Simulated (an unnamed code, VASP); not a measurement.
ZnO: VASP beside the unnamed code

The input INCAR:

```
  ALGO = Normal
  EDIFF = 1E-6
  ENCUT = 1340
  GGA = PE
  GGA_COMPAT = False
  ISIF = 2
  ISMEAR = 0
  LASPH = True
  LCHARG = False
  LREAL = False
  LWAVE = False
  NBANDS = 26
  NELM = 120
  PREC = Accurate
  SIGMA = 0.05
```

The input KPOINTS:

```
k-points
0
Gamma
  12 12 6
```

File POSCAR:

```
ZnO
1.0
    3.3409788765      0.0000000000      0.0000000000
   -1.6704894382      2.8933725805      0.0000000000
    0.0000000000      0.0000000000      4.9224254597
Zn O
2 2
Direct
    0.3333333333      0.6666666667      0.0000000000
    0.6666666667      0.3333333333      0.5000000000
    0.3333333333      0.6666666667      0.3821000000
    0.6666666667      0.3333333333      0.8821000000
```

Input for the unnamed code:

```yaml
crystal:
  lattice:
    - [3.3409788765, 0.0, 0.0]
    - [-1.6704894382, 2.8933725805, 0.0]
    - [0.0, 0.0, 4.9224254597]
  atoms:
    - { symbol: Zn, position: [0.3333333333, 0.6666666667, 0.0] }
    - { symbol: Zn, position: [0.6666666667, 0.3333333333, 0.5] }
    - { symbol: O, position: [0.3333333333, 0.6666666667, 0.3821] }
    - { symbol: O, position: [0.6666666667, 0.3333333333, 0.8821] }
basis:
  ecutwfc: 420
kpoints:
  mp_grid: { grid: [12, 12, 6] }
hamiltonian:
  xc: pbe
scf:
  occupations: { method: gaussian, width: 0.05 }
output:
  forces: true
  stress: true
  eigenvalues: true
```

Alike in both runs: task single point; functional PBE; k mesh 12 × 12 × 6; occupations gaussian, width 0.05 eV; no spin polarisation.

|  | VASP | unnamed code |
| --- | --- | --- |
| version | VASP 6.6.1 | unnamed code |
| potentials or method | VASP PAW PBE potentials, release 64 (Zn, O_h) | scalar-relativistic, plane waves, PAW |
| plane-wave cutoff (eV) | 1340 | 420 |
| valence electrons in the cell | 36 | 36 |

```tsv
	VASP	unnamed code	unnamed code less VASP
gap on the k mesh at the Fermi level (eV)	0.81	0.83	+0.018
least direct gap on the mesh (eV)	0.81	0.83	+0.018
pressure (GPa)	7.2	6.2	-0.94
traceless stress, the component that is largest in VASP (GPa)	14.24	13.79	-0.449
rms of the force components (eV/Å)	0.585	0.554	-0.0310
```

Atom by atom the forces differ by 0.031 eV/Å (rms over components). The functional is the same, so the differences come from potentials, cutoffs and numerics.

Time and hardware:

|  | VASP | unnamed code |
| --- | --- | --- |
| wall time | not given | 6.5 s |
| run on | 1 core | 1 thread |
| processor | AMD EPYC 7R43 (Zen 3) | AMD EPYC 7R43 (Zen 3) |
| launch command | `mpirun -np 1 vasp_std > vasp.out` | `dft run input.yaml --threads 1 --pin off --max-ram 2560MiB --backend cpu --events-out ev --progress --plain --runs-dir out` |

Each time is that of a single run on a shared host, so it is rough. A run may also have computed things that aren't shown. The unnamed code was a development build. These times show the scale of the cost.
